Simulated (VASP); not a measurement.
Write the native input for VASP 6.6.1 that does the following.

- Task: single point
- Functional: PBE
- Potentials or basis: VASP PAW PBE potentials, release 64 (Er_3, Br), 4f in core
- Cutoff: 500 eV
- k mesh: 6 × 6 × 10
- Occupations: gaussian, width 0.1 eV
- Spin: no spin polarisation
- Dipole correction: no
- Mended: yes
- Further INCAR settings: ALGO = Normal; EDIFF = 1e-06; NBANDS = 30

The structure of Er4Br lies in POSCAR:

```
Er4Br
1.0
    3.9822327563     -5.2928460550      0.0000000000
    3.9822327563      5.2928460550      0.0000000000
    0.0000000000      0.0000000000      3.5436985127
Er Br
4 1
Direct
    0.7696714849      0.2303285151      0.5000000000
    0.2047746052      0.2047746052      0.0000000000
    0.7952253948      0.7952253948      0.0000000000
    0.2303285151      0.7696714849      0.5000000000
    0.5000000000      0.5000000000      0.5000000000
```

The input as run:

INCAR

```
SYSTEM = Er4Br
ALGO = Normal
EDIFF = 1E-6
ENCUT = 500
GGA = PE
GGA_COMPAT = .FALSE.
ISIF = 2
ISMEAR = 0
LASPH = .TRUE.
LCHARG = .TRUE.
LELF = .TRUE.
LMAXMIX = 6
LREAL = .FALSE.
LVHAR = .TRUE.
LWAVE = .FALSE.
NBANDS = 30
NELM = 200
PREC = Accurate
SIGMA = 0.1
```

KPOINTS

```
k-points
0
G
  6 6 10
  0 0 0
```

Potentials or basis: VASP PAW PBE potentials, release 64 (Er_3, Br), 4f in core.

Run with:

```console
$ cat potpaw_PBE.64/Er_3/POTCAR potpaw_PBE.64/Br/POTCAR > POTCAR
$ mpirun -np 1 vasp_std > vasp.out
```

It gave:

```
Pressure               : 0.3 GPa
Largest force          : 0.045 eV/Å
Band gap on the k mesh : zero (an odd number of electrons rules out a gap without spin polarisation)
```

Caveat: spin-orbit coupling is left out, which moves the levels of the heavy elements; the 4f electrons are frozen in the core, so they carry no moment and show no levels; an odd number of electrons without spin polarisation forces a metal; a magnetic or distorted state may lie lower; the run has no spin polarisation.

Run time: 2.6 min on 1 thread of Intel(R) Xeon(R) 6975P-C (Granite Rapids) (shared host), peak memory 0.43 GiB.
